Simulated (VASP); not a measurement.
Here is a VASP 6.6.1 calculation.

The input INCAR:

```
PREC = Accurate
ENCUT = 520
EDIFF = 1E-6
ISMEAR = -1
SIGMA = 0.1
LREAL = False
LASPH = True
NELM = 60
ALGO = Normal
ISIF = 2
LWAVE = False
LCHARG = False
GGA = PS
NBANDS = 34
```

File KPOINTS:

```
Automatic mesh
0
Gamma
  12 12 4
```

POSCAR

```
In
1.0
    3.3571278982      0.0000000000      0.0000000000
   -1.6785639491      2.9073580436      0.0000000000
    0.0000000000      0.0000000000     10.8998114108
In
4
Direct
    0.0000000000      1.0000000000      0.0000000000
    0.0000000000      1.0000000000      0.5000000000
    0.3333333333      0.6666666667      0.2500000000
    0.6666666667      0.3333333333      0.7500000000
```

Potentials or basis: VASP PAW PBE potentials, release 64 (In_d).

Launch:

```console
$ cat potpaw_PBE.64/In_d/POTCAR > POTCAR
$ mpirun -np 1 vasp_std > vasp.out
```

Problem. Predict the band gap on the k mesh.

Solution. Zero (bands 26 and 27 overlap by 4.74 eV).

Problem. Predict the pressure.

Solution. -1.6 GPa.

Caveat: the PAW data sets were made with another functional, which shifts forces and pressure a little; spin-orbit coupling is left out, which moves the levels of the heavy elements.

The PBEsol single point behind this (4 atoms in its input) needed 2.2 min of wall time on one MPI rank of Intel Xeon Platinum 8375C (Ice Lake). The host was shared with other jobs.
